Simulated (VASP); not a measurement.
# P (Imma) in VASP: relaxation of shape and atoms at fixed volume with PBEsol

Aim: the relaxation of shape and atoms at fixed volume of P with PBEsol.

Program: VASP 6.6.1. These are calculated values, not measurements. Logs are shortened: lines on timing, memory, paths and dates and some standing lists are left out, and cuts for length are marked.

### Step 1. The cell of the first run

Symmetry: Imma, No. 74, orthorhombic system. Conventional cell: a = 3.448 Å, b = 5.033 Å, c = 3.653 Å, α = 90.00°, β = 90.00°, γ = 90.00°. Within 3.0 Å of P (site symmetry mm2) lie 6 P at 2.30 to 2.74 Å.

### Step 2. Relaxation of shape and atoms at fixed volume, PBEsol (15.85 Å³/atom)

The input, INCAR:

```
PREC = Accurate
ENCUT = 600
EDIFF = 1E-7
ISMEAR = 0
SIGMA = 0.1
LREAL = F
LASPH = T
NELM = 60
ALGO = Normal
ISIF = 4
LWAVE = F
LCHARG = F
GGA = PS
IBRION = 2
NSW = 50
EDIFFG = -0.01
```

The input, KPOINTS:

```
regular mesh
0
Gamma
  16 16 16
```

The input, POSCAR:

```
P
1.0
   -1.7241671187      2.5166474270      1.8262586617
    1.7241671187     -2.5166474270      1.8262586617
    1.7241671187      2.5166474270     -1.8262586617
P
2
Direct
    0.7920685252      0.0420685252      0.7500000000
    0.2079314748      0.9579314748      0.2500000000
```

Potentials or basis: VASP PAW PBE potentials, release 64 (P).

The run is started by

```bash
cat potpaw_PBE.64/P/POTCAR > POTCAR
mpirun -np 1 vasp_std > vasp.out
```

OUTCAR:

```text
PREC = Accurate
   ENCUT = 600
   EDIFF = 1E-7
   ISMEAR = 0
   LREAL = F
   LASPH = T
   NELM = 60
   ISIF = 4
   GGA = PS
   IBRION = 2
   NSW = 50
   EDIFFG = -0.01

 ion  position               nearest neighbor table
   1  0.792  0.042  0.750-   2 2.30   2 2.30   2 2.54   2 2.54   2 2.74   2 2.74
   2  0.208  0.958  0.250-   1 2.30   1 2.30   1 2.54   1 2.54   1 2.74   1 2.74

  LATTYP: Found a body centered orthorhombic cell.
 ALAT       =     3.4483342374
 B/A-ratio  =     1.0592120925
 C/A-ratio  =     1.4596307978

  Lattice vectors:

 A1 = (   1.7241671187,  -2.5166474270,  -1.8262586617)
 A2 = (  -1.7241671187,  -2.5166474270,   1.8262586617)
 A3 = (  -1.7241671187,   2.5166474270,  -1.8262586617)

Analysis of symmetry for initial positions (statically):
=====================================================================
 Subroutine PRICEL returns:
 Original cell was already a primitive cell.

 Routine SETGRP: Setting up the symmetry group for a
 body centered orthorhombic supercell.

 Subroutine GETGRP returns: Found  8 space group operations
 (whereof  4 operations were pure point group operations)
 out of a pool of  8 trial point group operations.

The static configuration has the point symmetry C_2h.
 The point group associated with its full space group is D_2h.

Analysis of symmetry for dynamics (positions and initial velocities):
=====================================================================
 Subroutine PRICEL returns:
 Original cell was already a primitive cell.

 Routine SETGRP: Setting up the symmetry group for a
 body centered orthorhombic supercell.

 Subroutine GETGRP returns: Found  8 space group operations
 (whereof  4 operations were pure point group operations)
 out of a pool of  8 trial point group operations.

The dynamic configuration has the point symmetry C_2h.
 The point group associated with its full space group is D_2h.

 Subroutine INISYM returns: Found  8 space group operations
 (whereof  4 operations are pure point group operations),
 and found     1 'primitive' translations

----------------------------------------------------------------------------------------

                                     Primitive cell

  volume of cell :      31.6974

  direct lattice vectors                    reciprocal lattice vectors
    -1.724167119  2.516647427  1.826258662     0.000000000  0.198677016  0.273783780
     1.724167119 -2.516647427  1.826258662     0.289995091  0.000000000  0.273783780
[... 102 lines left out ...]
   IALGO  =     38    algorithm
   IMIX   =      4    mixing-type and parameters
     AMIX     =   0.40;   BMIX     =  1.00
     AMIX_MAG =   1.60;   BMIX_MAG =  1.00
  volume/ion in A,a.u.               =      15.85       106.95
  Fermi-wavevector in a.u.,A,eV,Ry     =   1.114466  2.106035 16.898905  1.242034
  Thomas-Fermi vector in A             =   2.251061
   LORBIT       =      0    0 simple, 1 ext, 2 COOP (PROOUT), +10 PAW based schemes
   GGA     = PS    functional components
   LHFCALC =     F    Hartree Fock is set to
   AEXX    =    0.0000 exact exchange contribution
   IVDW    =     0    specifies the selected vdW correction
   LEPSILON=     F    determine dielectric tensor
   LRPA    =     F    only Hartree local field effects (RPA)
 conjugate gradient relaxation of ions
 non-spin polarized calculation
 Gauss-broadening in eV      SIGMA  =   0.10
  energy-cutoff  :      600.00
  volume of cell :       31.70
 maximum number of plane-waves:      1075
   NGX = 15   NGY = 15   NGZ = 15

--------------------------------------- Ionic step        1  -------------------------------------------

 number of electron      10.0000001 magnetization

 Free energy of the ion-electron system (eV)
  ---------------------------------------------------
  ext. energy  EPLUGINS =         0.00000000
  ---------------------------------------------------
  free energy    TOTEN  =       -11.55342976 eV

  energy without entropy =      -11.55217303  energy(sigma->0) =      -11.55280140

------------------------ aborting loop because EDIFF is reached ----------------------------------------

  FORCE on cell =-STRESS in cart. coord.  units (eV):
  Direction    XX          YY          ZZ          XY          YZ          ZX
  --------------------------------------------------------------------------------------
  -------------------------------------------------------------------------------------
  Total       -0.9493956     -0.7848653     -0.7992528      0.0000000      0.0000000      0.0000000
  in kB      -47.9881276    -39.6717816    -40.3990087      0.0000000      0.0000000      0.0000000
  external PRESSURE =     -42.6863060 kB  Pullay stress =       0.0000000 kB
[... 167 lines left out ...]
--------------------------------------- Ionic step        6  -------------------------------------------

 number of electron      10.0000000 magnetization

 Free energy of the ion-electron system (eV)
  ---------------------------------------------------
  ext. energy  EPLUGINS =         0.00000000
  ---------------------------------------------------
  free energy    TOTEN  =       -11.55779262 eV

  energy without entropy =      -11.55674619  energy(sigma->0) =      -11.55726940

 E-fermi :   8.8671     XC(G=0): -10.9712

 val. band max:        8.8505114443   @ k =  -0.1250  -0.1875   0.1250
 cond. band min:       8.8784203141   @ k =   0.4375   0.0625   0.0625
 fundamental gap:      0.0279088698
 Fermi energy:         8.8670584106

 k-point     1 :       0.0000    0.0000    0.0000
  band No.  band energies     occupation
      1      -7.4229      2.00000
      2       5.9142      2.00000
      3       5.9243      2.00000
      4       6.1530      2.00000
      5       6.6676      2.00000
      6      10.7442      0.00000
      7      11.4199      0.00000
      8      13.0348      0.00000
      9      13.8774      0.00000
[... 265 lines left out ...]
 k-point    24 :      -0.1250    0.0625   -0.0000
  band No.  band energies     occupation
      1      -7.2612      2.00000
      2       4.2733      2.00000
      3       5.6718      2.00000
      4       6.4302      2.00000
      5       7.6713      2.00000
      6      10.6935      0.00000
      7      11.4292      0.00000
      8      12.5128      0.00000
      9      13.7894      0.00000

 [... further k-points ...]

------------------------ aborting loop because EDIFF is reached ----------------------------------------

  FORCE on cell =-STRESS in cart. coord.  units (eV):
  Direction    XX          YY          ZZ          XY          YZ          ZX
  --------------------------------------------------------------------------------------
  -------------------------------------------------------------------------------------
  Total       -0.5848117     -0.5926061     -0.5886925      0.0000000      0.0000000      0.0000000
  in kB      -29.5598772    -29.9538528    -29.7560374      0.0000000      0.0000000      0.0000000
  external PRESSURE =     -29.7565891 kB  Pullay stress =       0.0000000 kB
[... 17 lines left out ...]
  FREE ENERGIE OF THE ION-ELECTRON SYSTEM (eV)
  ---------------------------------------------------
  free  energy   TOTEN  =       -11.5577926156 eV

  energy  without entropy=      -11.5567461938  energy(sigma->0) =      -11.55726940

 reached required accuracy - stopping structural energy minimisation
```

CONTCAR:

```text
P
   1.00000000000000
    -1.7109292012614012    2.5162776649046887    1.8406593556222715
     1.7109292012614012   -2.5162776649046887    1.8406593556222715
     1.7109292012614012    2.5162776649046887   -1.8406593556222715
  P
     2
Direct
     0.7967792935180512    0.0467792935180512    0.7500000000000000
     0.2032207064819488    0.9532207064819488    0.2500000000000000

  0.00000000E+00  0.00000000E+00  0.00000000E+00
  0.00000000E+00  0.00000000E+00  0.00000000E+00
```

Run time: 3.7 min. Hardware: 1 thread of Intel Xeon 6975P-C (Granite Rapids), shared host; peak memory 0.31 GiB.

Results:

```yaml
Free_energy: -11.5578 eV
Energy_gained_by_relaxing: 2.2 meV/atom
Ionic_steps: 6
Pressure_after_relaxing: -3.0 GPa
Band_gap_on_the_k_mesh: zero (bands 5 and 6 overlap by 1.29 eV)
```

Step by step:
```csv
step,energy change (eV),largest force (eV/Å),pressure (GPa),volume (Å³)
1,0.0000,0.2134,-4.27,31.70
2,-0.0032,0.0656,-3.57,31.70
3,-0.0036,0.0061,-3.24,31.70
4,-0.0043,0.0081,-3.04,31.70
5,-0.0043,0.0083,-3.01,31.70
6,-0.0044,0.0006,-2.98,31.70
```

Final structure:
```xyz
2
Lattice="-1.7109 2.5163 1.8407 1.7109 -2.5163 1.8407 1.7109 2.5163 -1.8407" Properties=species:S:1:pos:R:3 pbc="T T T"
P     0.0000    3.7744    0.1722
P     1.7109   -1.2581    1.6685
```

Caveat: the PAW data sets were made with another functional, which shifts forces and pressure a little.

The gap in the log of VASP goes by the Fermi energy; the results here count the filled bands.